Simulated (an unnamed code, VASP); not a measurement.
## Ir2O: VASP beside the unnamed code

File INCAR:

```
  PREC = Accurate
  ENCUT = 700
  EDIFF = 1E-6
  ISMEAR = 0
  SIGMA = 0.1
  LREAL = F
  LASPH = T
  NELM = 200
  ALGO = Normal
  ISIF = 2
  LWAVE = F
  LCHARG = F
  ISPIN = 2
  MAGMOM = 1 1 0
  LORBIT = 11
  LMAXMIX = 4
  GGA = PE
  NBANDS = 31
  GGA_COMPAT = F
```

Contents of KPOINTS:

```
regular mesh
0
Gamma
  6 6 4
```

The input POSCAR:

```
Ir2O
1.0
    3.3663045000      0.0000000000      0.0000000000
   -1.6831522500      2.9153052100      0.0000000000
    0.0000000000      0.0000000000      3.8668151400
Ir O
2 1
Direct
    0.3333333300      0.6666666700      0.0000000000
    0.6666666700      0.3333333300      0.0000000000
    0.0000000000      0.0000000000      0.0000000000
```

Input for the unnamed code:

```yaml
crystal:
  lattice:
    - [3.3663045, 0.0, 0.0]
    - [-1.68315225, 2.91530521, 0.0]
    - [0.0, 0.0, 3.86681514]
  atoms:
    - { symbol: Ir, position: [0.33333333, 0.66666667, 0.0], spin: 1.0 }
    - { symbol: Ir, position: [0.66666667, 0.33333333, 0.0], spin: 1.0 }
    - { symbol: O, position: [0.0, 0.0, 0.0] }
basis:
  ecutwfc: 420
kpoints:
  mp_grid: { grid: [6, 6, 4] }
hamiltonian:
  xc: pbe
scf:
  occupations: { method: gaussian, width: 0.1 }
  lower_state_search: "off"
output:
  forces: true
  stress: true
  eigenvalues: true
  populations: true
magnetization:
  spin_polarized: true
```

Alike in both runs: task single point; functional PBE; k mesh 6 × 6 × 4; occupations gaussian, width 0.1 eV; collinear spin.

|  | VASP | unnamed code |
| --- | --- | --- |
| version | VASP 6.6.1 | unnamed code |
| potentials or method | VASP PAW PBE potentials, release 64 (Ir_sv_GW, O) | scalar-relativistic, plane waves, PAW |
| plane-wave cutoff (eV) | 700 | 420 |
| valence electrons in the cell | 40 | 40 |

|  | VASP | unnamed code | unnamed code less VASP |
| --- | --- | --- | --- |
| gap on the k mesh at the Fermi level (eV) | none | none | - |
| net moment per atom (μB) | 0.00 | 0.00 | 0.000 |

A gap of «none» marks a metal or a gap that the smearing closes. With one functional, cell and mesh, what is left measures potentials, basis and numerics. The unnamed code's warnings: seeded moment not kept.

The k mesh is coarse, so the values compare programs but aren't converged. Neither program's run includes spin-orbit coupling.

Cost of the runs:

- unnamed code: 2.3 s of wall time on 1 thread of an Intel Xeon 6975P-C (Granite Rapids), started by `dft run input.yaml --threads 1 --pin off --max-ram 2560MiB --backend cpu --events-out ev --progress --plain --runs-dir out`.

Each run was timed once on a shared host, so it is rough. A run may also have computed things that aren't shown. The unnamed code was a development build. These times show the scale of the cost.
